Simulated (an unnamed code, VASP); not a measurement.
# Two plane-wave programs on Al3InAs4

INCAR

```
SYSTEM = Al3InAs4
  PREC = Accurate
  ENCUT = 600
  EDIFF = 1E-6
  ISMEAR = 0
  SIGMA = 0.1
  LREAL = .FALSE.
  LASPH = .TRUE.
  NELM = 100
  ALGO = Normal
  ISIF = 3
  LWAVE = .FALSE.
  LCHARG = .FALSE.
  GGA = PE
  IBRION = 2
  NSW = 90
  EDIFFG = -0.04
```

Contents of KPOINTS:

```
regular mesh
0
G
  4 2 4
  0 0 0
```

File POSCAR:

```
Al3InAs4
1.0
    3.9005255000      0.0000000000      0.0000000000
    0.0000000000      7.8010510000      0.0000000000
    0.0000000000      0.0000000000      5.5161760600
Al In As
3 1 4
Direct
    0.0000000000      0.7500000000      0.0000000000
    0.0000000000      0.2500000000      0.0000000000
    0.5000000000      0.5000000000      0.5000000000
    0.5000000000      0.0000000000      0.5000000000
    0.5000000000      0.7500000000      0.7500000000
    0.0000000000      0.0000000000      0.2500000000
    0.5000000000      0.2500000000      0.7500000000
    0.0000000000      0.5000000000      0.2500000000
```

Input for the unnamed code:

```yaml
crystal:
  lattice:
    - [3.9005255, 0.0, 0.0]
    - [0.0, 7.801051, 0.0]
    - [0.0, 0.0, 5.51617606]
  atoms:
    - { symbol: Al, position: [0.0, 0.75, 0.0] }
    - { symbol: Al, position: [0.0, 0.25, 0.0] }
    - { symbol: Al, position: [0.5, 0.5, 0.5] }
    - { symbol: In, position: [0.5, 0.0, 0.5] }
    - { symbol: As, position: [0.5, 0.75, 0.75] }
    - { symbol: As, position: [0.0, 0.0, 0.25] }
    - { symbol: As, position: [0.5, 0.25, 0.75] }
    - { symbol: As, position: [0.0, 0.5, 0.25] }
basis:
  ecutwfc: 420
kpoints:
  mp_grid: { grid: [4, 2, 4] }
hamiltonian:
  xc: pbe
scf:
  occupations: { method: gaussian, width: 0.1 }
  lower_state_search: "off"
output:
  forces: true
  stress: true
  eigenvalues: true
relax:
  adjacent_minimum: "off"
  f_tol: 0.04
  max_steps: 70
  cell: { stress_tol: 0.4 }
```

Alike in both runs: task relaxation of cell and atoms; functional PBE; k mesh 4 × 2 × 4; occupations gaussian, width 0.1 eV; no spin polarisation.

```csv
,VASP,unnamed code
version,VASP 6.6.1,unnamed code
potentials or method,"VASP PAW PBE potentials, release 64 (Al, In_d, As), cutoff 600 eV","scalar-relativistic, plane waves, PAW"
valence electrons in the cell,42,82
```

The unnamed code gave:

```
gap on the k mesh at the Fermi level, each at its own relaxed structure (eV) : 1.06
relaxed volume (Å³/atom)                                                     : 24.81
relaxed length of the cell vector where the two differ most in proportion (Å)              : 8.290
```

Which values does VASP return?

gap on the k mesh at the Fermi level, each at its own relaxed structure (eV): 1.04; relaxed volume (Å³/atom): 24.90; relaxed length of the cell vector where the two differ most in proportion (Å): 8.308.

VASP's potentials hold 42 valence electrons a cell and the unnamed code's 82, so a difference there can come from the potentials and not from the codes.

Noted on VASP's run: the volume moved by over 15 %.

Cost of the runs:

- unnamed code: 65 s of wall time on 1 thread of an Intel Xeon Platinum 8259CL (Skylake/Cascade Lake), started by `dft run input.yaml --threads 1 --pin off --max-ram 2560MiB --backend cpu --events-out ev --progress --plain --runs-dir out`.

Each time is that of a single run on a shared host, so it is rough. The unnamed code's time covers its whole relaxation, of 5 steps. The unnamed code was a development build.
